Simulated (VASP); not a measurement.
# FeS2 (Pnnm) in VASP: a series of runs

Aim: see how the results for FeS2 move with the level of theory and the settings. Levels: RPBE+D3(BJ), revPBE. Tasks: relaxation of cell and atoms.

Program: VASP 6.6.1. These are calculated values, not measurements. Logs are shortened: lines on timing, memory, paths and dates and some standing lists are left out, and cuts for length are marked.

**1. The cell of the first run**

Symmetry: Pnnm, No. 58, orthorhombic system. Conventional cell: a = 4.440 Å, b = 5.390 Å, c = 3.370 Å, α = 90.00°, β = 90.00°, γ = 90.00°. Within 2.9 Å of Fe (site symmetry 2/m) lie 6 S at 2.21 to 2.24 Å. S (site symmetry m) has 6 Fe at 2.21 to 3.61 Å and 12 S at 2.25 to 3.37 Å within 3.7 Å.

**2. Relaxation of cell and atoms, RPBE+D3(BJ), collinear spin, ferromagnetic start**

Input file INCAR:

```
SYSTEM = FeS2
PREC = Accurate
ENCUT = 600
EDIFF = 1E-7
ISMEAR = -1
SIGMA = 0.05
LREAL = .False.
LASPH = .True.
NELM = 200
ALGO = Normal
ISIF = 3
LWAVE = .False.
LCHARG = .False.
ISPIN = 2
MAGMOM = 3 3 0 0 0 0
LORBIT = 11
LMAXMIX = 4
GGA = RP
IVDW = 12
IBRION = 2
NSW = 60
EDIFFG = -0.01
GGA_COMPAT = .False.
NELMIN = 4
KPAR = 4
```

Input file KPOINTS:

```
regular mesh
0
Gamma
  6 5 8
  0 0 0
```

Input file POSCAR:

```
FeS2
1.0
    4.4400000000      0.0000000000      0.0000000000
    0.0000000000      5.3900000000      0.0000000000
    0.0000000000      0.0000000000      3.3700000000
Fe S
2 4
Direct
    0.5000000000      0.5000000000      0.5000000000
    0.0000000000      0.0000000000      0.0000000000
    0.7030000000      0.1250000000      0.5000000000
    0.7970000000      0.6250000000      0.0000000000
    0.2970000000      0.8750000000      0.5000000000
    0.2030000000      0.3750000000      0.0000000000
```

Potentials or basis: VASP PAW PBE potentials, release 64 (Fe, S).

The run is started by

```console
$ cat potpaw_PBE.64/Fe/POTCAR potpaw_PBE.64/S/POTCAR > POTCAR
$ mpirun -np 4 vasp_std > vasp.out
```

OUTCAR:

```text
SYSTEM = FeS2
   PREC = Accurate
   ENCUT = 600
   EDIFF = 1E-7
   ISMEAR = -1
   LREAL = .False.
   LASPH = .True.
   NELM = 200
   ISIF = 3
   ISPIN = 2
   LORBIT = 11
   GGA = RP
   IVDW = 12
   IBRION = 2
   NSW = 60
   EDIFFG = -0.01
   NELMIN = 4
 IVDW          = 12

 ion  position               nearest neighbor table
   1  0.500  0.500  0.500-   3 2.21   5 2.21   4 2.24   6 2.24   4 2.24   6 2.24
   2  0.000  0.000  0.000-   4 2.21   6 2.21   5 2.24   3 2.24   3 2.24   5 2.24
   3  0.703  0.125  0.500-   1 2.21   2 2.24   2 2.24   5 2.25
   4  0.797  0.625  0.000-   2 2.21   1 2.24   1 2.24   6 2.25
   5  0.297  0.875  0.500-   1 2.21   2 2.24   2 2.24   3 2.25
   6  0.203  0.375  0.000-   2 2.21   1 2.24   1 2.24   4 2.25

  LATTYP: Found a simple orthorhombic cell.
 ALAT       =     3.3700000000
 B/A-ratio  =     1.3175074184
 C/A-ratio  =     1.5994065282

  Lattice vectors:

 A1 = (   0.0000000000,   0.0000000000,   3.3700000000)
 A2 = (   4.4400000000,   0.0000000000,   0.0000000000)
 A3 = (   0.0000000000,   5.3900000000,   0.0000000000)

Analysis of symmetry for initial positions (statically):
=====================================================================
 Subroutine PRICEL returns:
 Original cell was already a primitive cell.

 Routine SETGRP: Setting up the symmetry group for a
 simple orthorhombic supercell.

 Subroutine GETGRP returns: Found  8 space group operations
 (whereof  4 operations were pure point group operations)
 out of a pool of  8 trial point group operations.

The static configuration has the point symmetry C_2h.
 The point group associated with its full space group is D_2h.

Analysis of symmetry for dynamics (positions and initial velocities):
=====================================================================
 Subroutine PRICEL returns:
 Original cell was already a primitive cell.

 Routine SETGRP: Setting up the symmetry group for a
 simple orthorhombic supercell.

 Subroutine GETGRP returns: Found  8 space group operations
 (whereof  4 operations were pure point group operations)
 out of a pool of  8 trial point group operations.

The dynamic configuration has the point symmetry C_2h.
 The point group associated with its full space group is D_2h.

Analysis of structural, dynamic, and magnetic symmetry:
=====================================================================
 Subroutine PRICEL returns:
 Original cell was already a primitive cell.

 Routine SETGRP: Setting up the symmetry group for a
 simple orthorhombic supercell.

 Subroutine GETGRP returns: Found  8 space group operations
 (whereof  4 operations were pure point group operations)
 out of a pool of  8 trial point group operations.

The overall configuration has the point symmetry C_2h.
 The point group associated with its full space group is D_2h.

 Subroutine INISYM returns: Found  8 space group operations
 (whereof  4 operations are pure point group operations),
 and found     1 'primitive' translations

----------------------------------------------------------------------------------------

                                     Primitive cell

  volume of cell :      80.6495

  direct lattice vectors                    reciprocal lattice vectors
     4.440000000  0.000000000  0.000000000     0.225225225  0.000000000  0.000000000
     0.000000000  5.390000000  0.000000000     0.000000000  0.185528757  0.000000000
     0.000000000  0.000000000  3.370000000     0.000000000  0.000000000  0.296735905

  length of vectors
     4.440000000  5.390000000  3.370000000     0.225225225  0.185528757  0.296735905

  position of ions in fractional coordinates (direct lattice)
     0.500000000  0.500000000  0.500000000
     0.000000000  0.000000000  0.000000000
     0.703000000  0.125000000  0.500000000
     0.797000000  0.625000000  0.000000000
     0.297000000  0.875000000  0.500000000
     0.203000000  0.375000000  0.000000000

  ion indices of the primitive-cell ions
   primitive index   ion index
                 1           1
                 2           2
                 3           3
                 4           4
                 5           5
                 6           6

----------------------------------------------------------------------------------------

 KPOINTS: regular mesh

Automatic generation of k-mesh.
 Grid dimensions read from file:
 generate k-points for:    6    5    8

 Generating k-lattice:

  Cartesian coordinates                     Fractional coordinates (reciprocal lattice)
     0.037537538  0.000000000  0.000000000     0.166666667  0.000000000  0.000000000
     0.000000000  0.037105751  0.000000000     0.000000000  0.200000000  0.000000000
     0.000000000  0.000000000  0.037091988     0.000000000  0.000000000  0.125000000

  Length of vectors
     0.037537538  0.037105751  0.037091988

  Shift w.r.t. Gamma in fractional coordinates (k-lattice)
     0.000000000  0.000000000  0.000000000

 Subroutine IBZKPT returns following result:
 ===========================================

 Found     60 irreducible k-points:

 Following reciprocal coordinates:
            Coordinates               Weight
  0.000000  0.000000  0.000000      1.000000
  0.166667  0.000000  0.000000      2.000000
  0.333333  0.000000  0.000000      2.000000
  0.500000  0.000000  0.000000      1.000000
  0.000000  0.200000  0.000000      2.000000
  0.166667  0.200000  0.000000      4.000000
[... 16 lines left out ...]
  0.333333  0.400000  0.125000      8.000000
  0.500000  0.400000  0.125000      4.000000
 [... further k-points ...]
   k-points           NKPTS =     60   k-points in BZ     NKDIM =     60   number of bands    NBANDS=     27
   number of dos      NEDOS =    301   number of ions     NIONS =      6
   total plane-waves  NPLWV =  48384
   dimension x,y,z NGX =    36 NGY =   48 NGZ =   28
   dimension x,y,z NGXF=    72 NGYF=   96 NGZF=   56
   ions per type =               2   4
   NGX,Y,Z   is equivalent  to a cutoff of  13.48, 14.80, 13.81 a.u.
   NGXF,Y,Z  is equivalent  to a cutoff of  26.96, 29.61, 27.63 a.u.
 SYSTEM =  FeS2
   PREC   = accura    normal or accurate (medium, high low for compatibility)
   ISTART =      0    job   : 0-new  1-cont  2-samecut
   ICHARG =      2    charge: 1-file 2-atom 10-const
   ISPIN  =      2    spin polarized calculation?
   LNONCOLLINEAR =      F non collinear calculations
   LSORBIT =      F    spin-orbit coupling
   LASPH  =      T    aspherical Exc in radial PAW
   ENCUT  =  600.0 eV  44.10 Ry    6.64 a.u.   8.87 10.77  6.73*2*pi/ulx,y,z
   NELM   =    200;   NELMIN=  4; NELMDL= -5     # of ELM steps
   EDIFF  = 0.1E-06   stopping-criterion for ELM
   LREAL  =      F    real-space projection
   EDIFFG = -.1E-01   stopping-criterion for IOM
   NSW    =     60    number of steps for IOM
   IBRION =      2    ionic relax: 0-MD 1-quasi-New 2-CG
   NFREE  =      1    steps in history (QN), initial steepest desc. (CG)
   ISIF   =      3    stress and relaxation
   ISYM   =      2    0-nonsym 1-usesym 2-fastsym
   POTIM  = 0.5000    time-step for ionic-motion
   TEBEG  =    0.0;   TEEND  =   0.0 temperature during run
   PSTRESS=    0.0 pullay stress
   NELECT =      40.0000    total number of electrons
   NUPDOWN=      -1.0000    fix difference up-down
   EMIN   =  10.00;   EMAX   =-10.00  energy-range for DOS
   EFERMI =   0.00;   METHOD = LEGACY
   ISMEAR =    -1;   SIGMA  =   0.05  broadening in eV -4-tet -1-fermi 0-gaus
   EFERMI_NEDOS =   21; number of points for ismear=-14 and -15
   IALGO  =     38    algorithm
   IMIX   =      4    mixing-type and parameters
     AMIX     =   0.40;   BMIX     =  1.00
     AMIX_MAG =   1.60;   BMIX_MAG =  1.00
  volume/ion in A,a.u.               =      13.44        90.71
  Fermi-wavevector in a.u.,A,eV,Ry     =   1.295869  2.448836 22.847927  1.679275
  Thomas-Fermi vector in A             =   2.427361
   LORBIT       =     11    0 simple, 1 ext, 2 COOP (PROOUT), +10 PAW based schemes
   GGA     = RP    functional components
   LHFCALC =     F    Hartree Fock is set to
   AEXX    =    0.0000 exact exchange contribution
   IVDW    =    12    specifies the selected vdW correction
   LEPSILON=     F    determine dielectric tensor
   LRPA    =     F    only Hartree local field effects (RPA)
 conjugate gradient relaxation of ions
 spin polarized calculation
  energy-cutoff  :      600.00
  volume of cell :       80.65
 maximum number of plane-waves:      2717
 NGX is ok and might be reduce to    36

--------------------------------------- Ionic step        1  -------------------------------------------

 number of electron      39.9999994 magnetization       0.0007421

 number of electron      39.9999994 magnetization      -0.0000771

 Free energy of the ion-electron system (eV)
  ---------------------------------------------------
  ext. energy  EPLUGINS =         0.00000000
  ---------------------------------------------------
  free energy    TOTEN  =       -33.28518465 eV

  energy without entropy =      -33.28517106  energy(sigma->0) =      -33.28517785

 E-fermi :   8.4488     XC(G=0): -11.6772

 val. band max:        7.9471712308   @ k =   0.0000   0.4000   0.2500
 cond. band min:       8.8967357205   @ k =   0.0000   0.4000   0.5000
 fundamental gap:      0.9495644897
 Fermi energy:         8.4487641628

 spin component 1

 k-point     1 :       0.0000    0.0000    0.0000
  band No.  band energies     occupation
      1      -8.8485      1.00000
      2      -6.4447      1.00000
      3      -4.6139      1.00000
      4      -3.8804      1.00000
      5       0.3056      1.00000
      6       1.7872      1.00000
[... 1754 lines left out ...]
--------------------------------------- Ionic step        8  -------------------------------------------

 number of electron      40.0000013 magnetization      -0.0000000

 number of electron      40.0000013 magnetization       0.0000000

 Free energy of the ion-electron system (eV)
  ---------------------------------------------------
  ext. energy  EPLUGINS =         0.00000000
  ---------------------------------------------------
  free energy    TOTEN  =       -32.47987105 eV

  energy without entropy =      -32.47987045  energy(sigma->0) =      -32.47987075

 E-fermi :  10.1713     XC(G=0): -12.2739

 val. band max:        9.5190748193   @ k =   0.3333   0.0000   0.1250
 cond. band min:      10.8196498899   @ k =   0.0000   0.4000   0.5000
 fundamental gap:      1.3005750706
 Fermi energy:        10.1713131297

 spin component 1

 k-point     1 :       0.0000    0.0000    0.0000
  band No.  band energies     occupation
      1      -8.3456      1.00000
      2      -5.5974      1.00000
      3      -3.4431      1.00000
      4      -2.3672      1.00000
      5       1.0472      1.00000
      6       2.8036      1.00000
[... 1472 lines left out ...]
  FREE ENERGIE OF THE ION-ELECTRON SYSTEM (eV)
  ---------------------------------------------------
  free  energy   TOTEN  =       -43.1169242685 eV

  energy  without entropy=      -43.1169236690  energy(sigma->0) =      -43.11692397

 reached required accuracy - stopping structural energy minimisation

 total charge

# of ion       s       p       d       tot
------------------------------------------
    1        0.507   0.824   6.677   8.007
    2        0.507   0.824   6.677   8.007
    3        1.348   2.364   0.000   3.712
    4        1.348   2.364   0.000   3.712
    5        1.348   2.364   0.000   3.712
    6        1.348   2.364   0.000   3.712
--------------------------------------------------
tot          6.405  11.103  13.353  30.861

 magnetization (x)

# of ion       s       p       d       tot
------------------------------------------
    1        0.000   0.000   0.000   0.000
    2        0.000   0.000   0.000   0.000
    3       -0.000  -0.000   0.000  -0.000
    4       -0.000  -0.000   0.000  -0.000
    5       -0.000  -0.000   0.000  -0.000
    6       -0.000  -0.000   0.000  -0.000
--------------------------------------------------
tot         -0.000  -0.000   0.000   0.000
```

It took 3.5 min on 4 MPI ranks of Intel Xeon 6975P-C (Granite Rapids), shared host; peak memory 0.42 GiB.

Results:

| Item | Value |
| --- | --- |
| Free energy | -43.1169 eV |
| Relaxed volume | 12.02 Å³/atom |
| Relaxed cell | a = 4.245 Å, b = 5.215 Å, c = 3.257 Å, α = 90.00°, β = 90.00°, γ = 90.00° |
| Space group after relaxing (to 0.1 Å) | Pnnm (No. 58) |
| Energy gained by relaxing | 86.2 meV/atom |
| Ionic steps | 8 |
| Pressure after relaxing | 0.0 GPa |
| Largest force after relaxing | 0.005 eV/Å |
| Band gap on the k mesh | 1.30 eV (least direct gap 1.52 eV) |
| Net moment | 0.00 μB per cell |
| Valence electrons inside the program's atomic spheres | Fe 8.01; S 3.71 |
| Dispersion energy per atom | -1.773 eV |

Forces on the atoms (eV/Å):
```
Fe   0.000  0.000  0.000
Fe   0.000  0.000  0.000
S    0.004  0.003  0.000
S   -0.004  0.003  0.000
S   -0.004 -0.003  0.000
S    0.004 -0.003  0.000
```

Step by step:
```csv
step,energy change (eV),largest force (eV/Å),pressure (GPa),volume (Å³)
1,0.0000,0.1324,-17.30,80.65
2,0.0630,0.4888,27.97,64.87
3,-0.5122,0.1278,-0.40,72.31
4,-0.5124,0.1334,0.08,72.15
5,-0.5170,0.0163,0.03,72.09
6,-0.5170,0.0164,0.03,72.09
7,-0.5170,0.0162,-0.03,72.11
8,-0.5170,0.0050,-0.01,72.10
```

Final structure:
```xyz
6
Lattice="4.2454 0.0000 0.0000 0.0000 5.2149 0.0000 0.0000 0.0000 3.2568" Properties=species:S:1:pos:R:3 pbc="T T T"
Fe    2.1227    2.6075    1.6284
Fe    0.0000    0.0000    0.0000
S     2.9809    0.6494    1.6284
S     3.3872    3.2569    0.0000
S     1.2645    4.5655    1.6284
S     0.8582    1.9580    0.0000
```

Levels at points of the mesh, in eV from the valence-band top:
Spin up:
```tsv
k point	band 17	band 18	band 19	band 20	band 21	band 22	band 23	band 24
(0.00, 0.00, 0.00)	-1.22	-0.98	-0.96	-0.62	1.33	1.81	3.35	3.58
(0.50, 0.00, 0.00)	-0.86	-0.86	-0.08	-0.08	2.05	2.05	2.24	2.24
(0.00, 0.00, 0.50)	-1.19	-1.19	-0.54	-0.54	1.93	1.93	2.04	2.04
(0.50, 0.00, 0.50)	-0.98	-0.98	-0.46	-0.46	1.85	1.85	2.50	2.50
```
Spin down:
```
           k point  band 16  band 17  band 18  band 19  band 20  band 21  band 22  band 23  band 24  band 25
(0.00, 0.00, 0.00)    -1.43    -1.22    -0.98    -0.96    -0.62     1.33     1.81     3.35     3.58     4.01
(0.50, 0.00, 0.00)    -1.32    -0.86    -0.86    -0.08    -0.08     2.05     2.05     2.24     2.24     3.26
(0.00, 0.00, 0.50)    -1.56    -1.19    -1.19    -0.54    -0.54     1.93     1.93     2.04     2.04     2.42
(0.50, 0.00, 0.50)    -1.32    -0.98    -0.98    -0.46    -0.46     1.85     1.85     2.50     2.50     4.26
```

Caveat: the dispersion term is far too large for a dense solid, which distorts pressure and volume; the moments typed at the start vanished in this run; the PAW data sets were made with another functional, which shifts forces and pressure a little. A k mesh can miss the band edges.

[end of part 1 of 2]
